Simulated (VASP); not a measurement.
Crystal: Ho3N.

```
Ho N
1.0
     5.15014    0.00000    0.00000
    -2.57507    4.46015    0.00000
     0.00000    0.00000    4.29639
Ho N
3 1
Direct
  0.51592 0.48408 0.23968
  0.51592 0.03183 0.23968
  0.96817 0.48408 0.23968
  0.33333 0.66667 0.70480
```

The cell was generated, and may not be a known phase.

* Program: VASP 6.6.1
* Task: relaxation of cell and atoms
* Functional: PBE
* Potentials or basis: VASP PAW PBE potentials, release 64 (Ho_3, N), 4f in core
* Cutoff: 600 eV
* k mesh: 5 × 5 × 5
* Occupations: gaussian, width 0.2 eV
* Spin: no spin polarisation

At the start: pressure 18.1 GPa; volume 24.67 Å³/atom.

How do energy, volume and symmetry change on relaxing?

Over 11 steps the energy falls by 2346.6 meV/atom and the volume is 29.29 Å³/atom (+18.7 %); space group P3m1 (No. 156, to 0.1 Å) before, P-6m2 (No. 187, to 0.1 Å).

The path:
```
step  energy change (eV)  largest force (eV/Å)  pressure (GPa)  volume (Å³)
   1              0.0000                9.4107           18.12        98.69
   2             -7.0203                5.2823            5.15       133.94
   3             -7.7869                2.9041            1.19       122.04
   4             -7.7867                3.4485            1.48       124.61
   5             -9.0752                0.3938           -4.46       133.29
   6             -9.0761                0.3856           -4.48       133.35
   7             -9.3356                0.6514            0.64       118.27
   8             -9.3363                0.6388            0.40       118.86
   9             -9.3814                0.0652            0.02       117.58
  10             -9.3827                0.0617           -0.04       117.31
  11             -9.3865                0.0253            0.00       117.17
```

Final structure:
```
Ho N
1.0
     6.53507    0.00000    0.00000
    -3.26754    5.65954    0.00000
     0.00000    0.00000    3.16802
Ho N
3 1
Direct
  0.49253 0.50747 0.23105
  0.49253 0.98505 0.23105
  0.01495 0.50747 0.23105
  0.33333 0.66667 0.73068
```

Caveat: the volume moved by over 15 % at a fixed basis, so the end points are rough; the run has no spin polarisation.

Timing: the PBE cell relaxation behind this (4 atoms in its input) took 6.4 min (wall time) on one MPI rank of AMD EPYC 9R45 (Zen 5). The command was `mpirun -np 1 vasp_std > vasp.out`. The host was shared with other jobs, which can slow a run.
